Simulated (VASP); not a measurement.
Input of a VASP 6.6.1 run:

File INCAR:

```
SYSTEM = SnSe
  PREC = Accurate
  ENCUT = 500
  EDIFF = 1E-6
  ISMEAR = 0
  SIGMA = 0.01
  LREAL = .FALSE.
  LASPH = .TRUE.
  NELM = 120
  ALGO = Normal
  ISIF = 2
  LWAVE = .FALSE.
  LCHARG = .TRUE.
  GGA = CA
  LELF = .TRUE.
  LVHAR = .TRUE.
  NBANDS = 28
  GGA_COMPAT = .FALSE.
```

File KPOINTS:

```
Automatic mesh
0
G
  6 6 2
  0 0 0
```

Contents of POSCAR:

```
SnSe
1.0
    4.2853270000      0.0000000000      0.0000000000
    0.0000000000      4.2853270000      0.0000000000
    0.0000000000      0.0000000000     10.9906920000
Sn Se
2 2
Direct
    0.5000000000      0.0000000000      0.3722290000
    0.0000000000      0.5000000000      0.6277710000
    0.5000000000      0.0000000000      0.6160390000
    0.0000000000      0.5000000000      0.3839610000
```

Potentials or basis: VASP PAW LDA potentials, release 64 (Sn_d, Se).

Launch:

```sh
$ cat potpaw_LDA.64/Sn_d/POTCAR potpaw_LDA.64/Se/POTCAR > POTCAR
$ mpirun -np 1 vasp_std > vasp.out
```

Problem. Estimate the largest force.

Solution. 0.219 eV/Å.

Problem. Estimate the band gap on the k mesh.

Solution. 1.45 eV.

Forces on the atoms (eV/Å):
```
Sn   0.000  0.000  0.219
Sn   0.000  0.000 -0.219
Se   0.000  0.000 -0.022
Se   0.000  0.000  0.022
```

Caveat: there is no dipole correction, which matters where the two faces differ; spin-orbit coupling is left out, which moves the levels of the heavy elements.

Cost: the LDA single point behind this (4 atoms in its input) took 57 s of wall time on one MPI rank of Intel Xeon Platinum 8488C (Sapphire Rapids). The host was shared, so the time is rough.
